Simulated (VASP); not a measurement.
# Ba3Sr13O16 (P1) in VASP: single point with HSE06

Aim: the single point of Ba3Sr13O16 with HSE06.

Everything below comes from runs of VASP 6.6.1. Logs are shortened: lines on timing, memory, paths and dates and some standing lists are left out, and cuts for length are marked.

### Step 1. The cell of the first run

The typed cell holds 64 atoms: a = 10.393 Å, b = 10.393 Å, c = 10.393 Å, α = 90.00°, β = 90.00°, γ = 90.00°.

### Step 2. Single point, HSE06

POSCAR reads:

```
Ba3Sr13O16
1.0
   10.3926180000      0.0000000000      0.0000000000
    0.0000000000     10.3926180000      0.0000000000
    0.0000000000      0.0000000000     10.3926180000
O Sr Ba
32 26 6
Direct
    0.2482580000      0.9979330000      0.9967900000
    0.2479740000      0.9989950000      0.5030820000
    0.2408110000      0.5011590000      0.9919840000
    0.2400840000      0.4998790000      0.5077390000
    0.7523330000      0.9925180000      0.9915900000
    0.7518090000      0.9986580000      0.5071560000
    0.7590510000      0.5077760000      0.9966090000
    0.7579830000      0.5020910000      0.5034660000
    0.0069150000      0.2468740000      0.9920820000
    0.0006210000      0.2473610000      0.5069430000
    0.0012900000      0.7513410000      0.9982190000
    0.9999680000      0.7515410000      0.5016050000
    0.4917560000      0.2395960000      0.9987850000
    0.4973060000      0.2405580000      0.5021520000
    0.4980870000      0.7573670000      0.9995930000
    0.4990560000      0.7579090000      0.5005910000
    0.0065640000      0.9925900000      0.2496430000
    0.0009400000      0.9980710000      0.7496130000
    0.9937360000      0.5079080000      0.2497800000
    0.9987140000      0.5012860000      0.7498120000
    0.4940680000      0.9986600000      0.2499820000
    0.4986570000      0.9991330000      0.7498850000
    0.5070030000      0.5030290000      0.2498140000
    0.5010790000      0.5001780000      0.7500970000
    0.2566560000      0.2429240000      0.2524760000
    0.2508430000      0.2483350000      0.7489120000
    0.2514290000      0.7551640000      0.2505760000
    0.2500210000      0.7508360000      0.7496060000
    0.7405570000      0.2584100000      0.2601870000
    0.7477170000      0.2511720000      0.7443300000
    0.7483830000      0.7455040000      0.2518830000
    0.7492550000      0.7491550000      0.7486280000
    0.0027640000      0.9964500000      0.9961790000
    0.0011190000      0.9980050000      0.5034840000
    0.9997890000      0.5036410000      0.9963870000
    0.9985320000      0.5017770000      0.5034760000
    0.4962700000      0.9978800000      0.9979600000
    0.4979960000      0.9990880000      0.5020600000
    0.2493970000      0.2459050000      0.9961320000
    0.2491950000      0.2459550000      0.5037210000
    0.2482700000      0.7525730000      0.9979170000
    0.2480390000      0.7528060000      0.5019720000
    0.7496320000      0.2496480000      0.5035350000
    0.7513530000      0.7501290000      0.9978820000
    0.7512480000      0.7502520000      0.5020820000
    0.2506720000      0.9979640000      0.2502030000
    0.2494080000      0.9989600000      0.7497290000
    0.2464310000      0.5000430000      0.7498240000
    0.7499070000      0.9978900000      0.7487810000
    0.7510790000      0.5034650000      0.2523240000
    0.7527040000      0.5018830000      0.7485370000
    0.0012150000      0.2494450000      0.7488130000
    0.9999420000      0.7503100000      0.2501800000
    0.9998710000      0.7501150000      0.7496830000
    0.4978880000      0.2456450000      0.2523650000
    0.4979010000      0.2459350000      0.7485360000
    0.4995680000      0.7531570000      0.2502510000
    0.4995520000      0.7527600000      0.7497950000
    0.4996650000      0.5005590000      0.9989990000
    0.5005330000      0.4994450000      0.5010230000
    0.7494740000      0.2500370000      0.9979540000
    0.2485970000      0.5008810000      0.2500220000
    0.7490100000      0.9980360000      0.2510430000
    0.0007170000      0.2499570000      0.2512150000
```

INCAR.step1 reads:

```
PREC     = Accurate       # precision mode
ENCUT    = 520            # plane-wave cutoff, eV
EDIFF    = 1E-5           # SCF threshold, eV
ISMEAR   = -1             # smearing method
SIGMA    = 0.05           # smearing width, eV
LREAL    = Auto         
LASPH    = True           # aspherical terms in the spheres
NELM     = 100            # most SCF steps
ALGO     = Normal         # electronic algorithm
ISIF     = 2              # what is computed and relaxed
LWAVE    = True           # write WAVECAR
LCHARG   = False          # write CHGCAR
GGA      = PE             # functional
NBANDS   = 294            # bands
LUSENCCL = False
```

INCAR.step2 reads:

```
PREC     = Accurate       # precision mode
ENCUT    = 520            # plane-wave cutoff, eV
EDIFF    = 1E-7           # SCF threshold, eV
ISMEAR   = -1             # smearing method
SIGMA    = 0.05           # smearing width, eV
LREAL    = Auto         
LASPH    = True           # aspherical terms in the spheres
NELM     = 100            # most SCF steps
ALGO     = Normal         # electronic algorithm
ISIF     = 2              # what is computed and relaxed
LWAVE    = False          # write WAVECAR
LCHARG   = False          # write CHGCAR
GGA      = PE             # functional
LHFCALC  = True           # exact exchange
HFSCREEN = 0.2079         # screening, 1/A
PRECFOCK = Fast         
ISTART   = 1            
NBANDS   = 294            # bands
LUSENCCL = False
```

KPOINTS reads:

```
regular mesh
0
Gamma
  1 1 1
```

Potentials or basis: VASP PAW PBE potentials, release 64 (O, Sr_sv, Ba_sv).

Command:

```sh
> cat potpaw_PBE.64/O/POTCAR potpaw_PBE.64/Sr_sv/POTCAR potpaw_PBE.64/Ba_sv/POTCAR > POTCAR
> cp INCAR.step1 INCAR
> mpirun -np 1 vasp_gam > vasp.out
> cp INCAR.step2 INCAR
> mpirun -np 1 vasp_gam > vasp.out
```

OUTCAR:

```text
PREC = Accurate
   ENCUT = 520
   EDIFF = 1E-7
   ISMEAR = -1
   LREAL = Auto
   LASPH = True
   NELM = 100
   ISIF = 2
   GGA = PE
   LHFCALC = True
   HFSCREEN = 0.2079
   PRECFOCK = Fast
   ISTART = 1

 ion  position               nearest neighbor table
   1  0.248  0.998  0.997-  41 2.55  33 2.55  47 2.57  39 2.58  37 2.58  46 2.63
   2  0.248  0.999  0.503-  42 2.56  47 2.56  34 2.57  40 2.57  38 2.60  46 2.63
   3  0.241  0.501  0.992-  35 2.51  48 2.52  41 2.61  39 2.65  62 2.68  59 2.69
   4  0.240  0.500  0.508-  36 2.51  48 2.52  42 2.63  40 2.64  62 2.68  60 2.71
   5  0.752  0.993  0.992-  44 2.52  49 2.52  33 2.60  37 2.66  61 2.68  63 2.70
   6  0.752  0.999  0.507-  49 2.51  45 2.58  34 2.59  43 2.61  38 2.64  63 2.66
[... 76 lines left out ...]
  58  0.500  0.753  0.750-  22 2.56  16 2.59  28 2.59  32 2.60  15 2.60  24 2.63  37 3.63  38 3.63
                            49 3.64  47 3.65  42 3.67  41 3.67  45 3.67  44 3.67  59 3.68  60 3.69
  59  0.500  0.501  0.999-  24 2.59  23 2.61  15 2.67   3 2.69   7 2.70  13 2.71  61 3.68  44 3.68
                            58 3.68  62 3.69  48 3.69  41 3.70  51 3.70  57 3.70  50 3.71  39 3.71
  60  0.501  0.499  0.501-  24 2.59  23 2.61   8 2.68  16 2.69  14 2.69   4 2.71  43 3.67  50 3.67
                            51 3.67  56 3.68  45 3.69  58 3.69  55 3.69  48 3.70  62 3.70  57 3.71
  61  0.749  0.250  0.998-  30 2.64   9 2.68   5 2.68   7 2.68  13 2.68  29 2.73  59 3.68  52 3.68
                            56 3.68  51 3.68  49 3.68  35 3.70  64 3.71  63 3.71  37 3.71  55 3.72
  62  0.249  0.501  0.250-  27 2.64  19 2.65   4 2.68  25 2.68   3 2.68  23 2.69  53 3.66  64 3.67
                            59 3.69  35 3.69  60 3.70  57 3.70  36 3.70  41 3.70  42 3.70  55 3.71
  63  0.749  0.998  0.251-  31 2.62  21 2.65   6 2.66  17 2.68   5 2.70  29 2.71  57 3.63  53 3.66
                            55 3.67  45 3.67  44 3.68  38 3.69  64 3.70  43 3.70  34 3.71  61 3.71
  64  0.001  0.250  0.251-  10 2.66  25 2.66  17 2.68  19 2.68   9 2.69  29 2.71  62 3.67  40 3.68
                            46 3.69  50 3.70  43 3.70  63 3.70  39 3.70  36 3.70  34 3.71  61 3.71

  LATTYP: Found a simple cubic cell.
 ALAT       =    10.3926180000

  Lattice vectors:

 A1 = (  10.3926180000,   0.0000000000,   0.0000000000)
 A2 = (   0.0000000000,  10.3926180000,   0.0000000000)
 A3 = (   0.0000000000,   0.0000000000,  10.3926180000)

Analysis of symmetry for initial positions (statically):
=====================================================================
 Subroutine PRICEL returns:
 Original cell was already a primitive cell.

 Routine SETGRP: Setting up the symmetry group for a
 simple cubic supercell.

 Subroutine GETGRP returns: Found  1 space group operations
 (whereof  1 operations were pure point group operations)
 out of a pool of 48 trial point group operations.

The static configuration has the point symmetry C_1 .

Analysis of symmetry for dynamics (positions and initial velocities):
=====================================================================
 Subroutine PRICEL returns:
 Original cell was already a primitive cell.

 Routine SETGRP: Setting up the symmetry group for a
 simple cubic supercell.

 Subroutine GETGRP returns: Found  1 space group operations
 (whereof  1 operations were pure point group operations)
 out of a pool of 48 trial point group operations.

The dynamic configuration has the point symmetry C_1 .

 Subroutine INISYM returns: Found  1 space group operations
 (whereof  1 operations are pure point group operations),
 and found     1 'primitive' translations

[... 179 lines left out ...]
   dimension x,y,z NGX =    80 NGY =   80 NGZ =   80
   dimension x,y,z NGXF=   160 NGYF=  160 NGZF=  160
   ions per type =              32  26   6
   NGX,Y,Z   is equivalent  to a cutoff of  12.80, 12.80, 12.80 a.u.
   NGXF,Y,Z  is equivalent  to a cutoff of  25.59, 25.59, 25.59 a.u.
 SYSTEM =  unknown system
   PREC   = accura    normal or accurate (medium, high low for compatibility)
   ISTART =      1    job   : 0-new  1-cont  2-samecut
   ICHARG =      0    charge: 1-file 2-atom 10-const
   ISPIN  =      1    spin polarized calculation?
   LNONCOLLINEAR =      F non collinear calculations
   LSORBIT =      F    spin-orbit coupling
   LASPH  =      T    aspherical Exc in radial PAW
   ENCUT  =  520.0 eV  38.22 Ry    6.18 a.u.  19.32 19.32 19.32*2*pi/ulx,y,z
   NELM   =    100;   NELMIN=  2; NELMDL=  0     # of ELM steps
   EDIFF  = 0.1E-06   stopping-criterion for ELM
   LREAL  =      T    real-space projection
   EDIFFG = 0.1E-05   stopping-criterion for IOM
   NSW    =      0    number of steps for IOM
   IBRION =     -1    ionic relax: 0-MD 1-quasi-New 2-CG
   NFREE  =      0    steps in history (QN), initial steepest desc. (CG)
   ISIF   =      2    stress and relaxation
   ISYM   =      3    0-nonsym 1-usesym 2-fastsym
   POTIM  = 0.5000    time-step for ionic-motion
   TEBEG  =    0.0;   TEEND  =   0.0 temperature during run
   PSTRESS=    0.0 pullay stress
   NELECT =     512.0000    total number of electrons
   NUPDOWN=      -1.0000    fix difference up-down
   EMIN   =  10.00;   EMAX   =-10.00  energy-range for DOS
   EFERMI =   0.00;   METHOD = LEGACY
   ISMEAR =    -1;   SIGMA  =   0.05  broadening in eV -4-tet -1-fermi 0-gaus
   EFERMI_NEDOS =   21; number of points for ismear=-14 and -15
   IALGO  =     38    algorithm
   IMIX   =      1    mixing-type and parameters
     AMIX     =   0.40;   BMIX     =  1.00
     AMIX_MAG =   1.60;   BMIX_MAG =  1.00
  volume/ion in A,a.u.               =      17.54       118.36
  Fermi-wavevector in a.u.,A,eV,Ry     =   1.260201  2.381435 21.607505  1.588107
  Thomas-Fermi vector in A             =   2.393723
   LORBIT       =      0    0 simple, 1 ext, 2 COOP (PROOUT), +10 PAW based schemes
   GGA     = PE    functional components
   LHFCALC =     T    Hartree Fock is set to
   PRECFOCK=fast      Normal, Fast or Accurate (Low or Medium for compatibility)
   ENCUT4O =  -1.0   cutoff for four orbital integrals eV
   NKREDX  =     1    reduce k-point grid by
   NKREDY  =     1    reduce k-point grid by
   NKREDZ  =     1    reduce k-point grid by
   AEXX    =    0.2500 exact exchange contribution
   HFSCREEN=    0.2079 screening length (either q_TF or 0.3 A-1)
   HFSCREENC=   0.2079 screening length for correlation (either q_TF or 0.3 A-1)
   ENCUTFOCK=  -1.0 apply spherical cutoff to Coloumb kernel
   IVDW    =     0    specifies the selected vdW correction
   LEPSILON=     F    determine dielectric tensor
   LRPA    =     F    only Hartree local field effects (RPA)
 non-spin polarized calculation
  energy-cutoff  :      520.00
  volume of cell :     1122.47
 maximum number of plane-waves:     15108
 NGX is ok and might be reduce to    80

 number of electron     512.0000019 magnetization

 Free energy of the ion-electron system (eV)
  ---------------------------------------------------
  ext. energy  EPLUGINS =         0.00000000
  ---------------------------------------------------
  free energy    TOTEN  =      -447.21800594 eV

  energy without entropy =     -447.21800594  energy(sigma->0) =     -447.21800594

 E-fermi :   2.5097     XC(G=0):  -8.2430

 val. band max:        1.2576174294   @ k =   0.0000   0.0000   0.0000
 cond. band min:       5.0581037564   @ k =   0.0000   0.0000   0.0000
 fundamental gap:      3.8004863270
 Fermi energy:         2.5097470851

 k-point     1 :       0.0000    0.0000    0.0000
  band No.  band energies     occupation
      1     -33.7654      2.00000
      2     -33.7217      2.00000
      3     -33.7196      2.00000
      4     -33.7099      2.00000
      5     -33.6990      2.00000
      6     -33.6907      2.00000
[... 260 lines left out ...]
    267       7.6353      0.00000
    268       7.7761      0.00000
 [bands above 268 left out]

------------------------ aborting loop because EDIFF is reached ----------------------------------------

  FORCE on cell =-STRESS in cart. coord.  units (eV):
  Direction    XX          YY          ZZ          XY          YZ          ZX
  --------------------------------------------------------------------------------------
  -------------------------------------------------------------------------------------
  Total       26.7874447     26.7947075     27.5001705     -0.1175892      0.1034733     -0.2108365
  in kB       38.2355180     38.2458845     39.2528392     -0.1678430      0.1476943     -0.3009411
  external PRESSURE =      38.5780806 kB  Pullay stress =       0.0000000 kB

 VOLUME and BASIS-vectors are now :
 -----------------------------------------------------------------------------
  energy-cutoff  :      520.00
  volume of cell :     1122.47
      direct lattice vectors                 reciprocal lattice vectors
    10.392618000  0.000000000  0.000000000     0.096222145  0.000000000  0.000000000
     0.000000000 10.392618000  0.000000000     0.000000000  0.096222145  0.000000000
     0.000000000  0.000000000 10.392618000     0.000000000  0.000000000  0.096222145

 POSITION                                       TOTAL-FORCE (eV/Angst)
 -----------------------------------------------------------------------------------
      2.58005     10.37114     10.35926        -0.014072      0.009688      0.008248
      2.57710     10.38217      5.22834        -0.012245      0.008627     -0.007531
      2.50266      5.20835     10.30931        -0.088737     -0.003438     -0.061200
      2.49510      5.19505      5.27674        -0.087298     -0.001911      0.063461
      7.81871     10.31486     10.30522         0.034704     -0.059740     -0.065127
      7.81326     10.37867      5.27068         0.022250      0.004700      0.058697
[... 56 lines left out ...]
      7.78417     10.37221      2.60899         0.009600      0.023655     -0.015768
      0.00745      2.59771      2.61078        -0.015899      0.000733     -0.017696
 -----------------------------------------------------------------------------------
    total drift:                               -0.001821      0.005465     -0.020986

  FREE ENERGIE OF THE ION-ELECTRON SYSTEM (eV)
  ---------------------------------------------------
  free  energy   TOTEN  =      -447.2180059376 eV

  energy  without entropy=     -447.2180059375  energy(sigma->0) =     -447.21800594
```

Run time: 4.4 min. Hardware: 1 × NVIDIA H100 80GB with 1 thread of Intel Xeon 8481C, shared host; peak memory 1.7 GiB.

What came out:

```yaml
Free_energy: -447.2180 eV
Pressure: 3.9 GPa
Largest_force: 0.171 eV/Å
Band_gap_on_the_k_mesh: 3.80 eV
```

Forces in eV/Å, atoms in the order of the input:
```
O   -0.014  0.010  0.008
O   -0.012  0.009 -0.008
O   -0.089 -0.003 -0.061
O   -0.087 -0.002  0.063
O    0.035 -0.060 -0.065
O    0.022  0.005  0.059
O    0.086  0.062 -0.013
O    0.077 -0.007  0.003
O    0.072 -0.022 -0.043
O    0.006 -0.012  0.046
O    0.005  0.006  0.015
O    0.005  0.009 -0.018
O   -0.073 -0.074  0.017
O   -0.004 -0.062 -0.015
O   -0.008  0.062  0.015
O   -0.006  0.060 -0.012
O    0.053 -0.058 -0.013
O   -0.003  0.008  0.007
O   -0.073  0.064 -0.018
O   -0.011 -0.010  0.010
O   -0.052  0.004 -0.015
O    0.009  0.003  0.011
O    0.095  0.014 -0.017
O    0.035  0.009  0.007
O    0.097 -0.026  0.014
O    0.022  0.019 -0.001
O    0.027  0.049  0.008
O    0.022 -0.025  0.001
O   -0.112  0.100  0.082
O   -0.034  0.031 -0.070
O   -0.033 -0.086  0.013
O   -0.019 -0.012 -0.002
Sr   0.006 -0.010 -0.008
Sr   0.003 -0.006  0.014
Sr   0.002  0.005  0.002
Sr  -0.004  0.005  0.001
Sr  -0.003 -0.008 -0.004
Sr  -0.004 -0.002  0.004
Sr  -0.002  0.005 -0.002
Sr  -0.001 -0.009  0.009
Sr  -0.002  0.010 -0.005
Sr   0.000  0.008  0.004
Sr   0.017 -0.012  0.015
Sr  -0.013 -0.004  0.011
Sr   0.003 -0.003  0.003
Sr  -0.007  0.001 -0.004
Sr   0.002  0.001  0.000
Sr   0.017 -0.002 -0.003
Sr  -0.008  0.004 -0.008
Sr   0.019 -0.001 -0.004
Sr   0.001  0.004 -0.004
Sr  -0.006  0.010 -0.010
Sr  -0.002  0.000  0.002
Sr  -0.003 -0.003  0.001
Sr  -0.007 -0.016 -0.009
Sr  -0.001 -0.004 -0.007
Sr  -0.001  0.004  0.002
Sr   0.001  0.001 -0.001
Ba  -0.024 -0.028  0.013
Ba  -0.026 -0.027 -0.014
Ba   0.000  0.005  0.030
Ba   0.015 -0.019 -0.002
Ba   0.010  0.024 -0.016
Ba  -0.016  0.001 -0.018
```

Caveat: the k points lie up to 0.60 Å⁻¹ apart; the PAW data sets were made with another functional, which shifts forces and pressure a little; spin-orbit coupling is left out, which moves the levels of the heavy elements. A k mesh can miss the band edges.
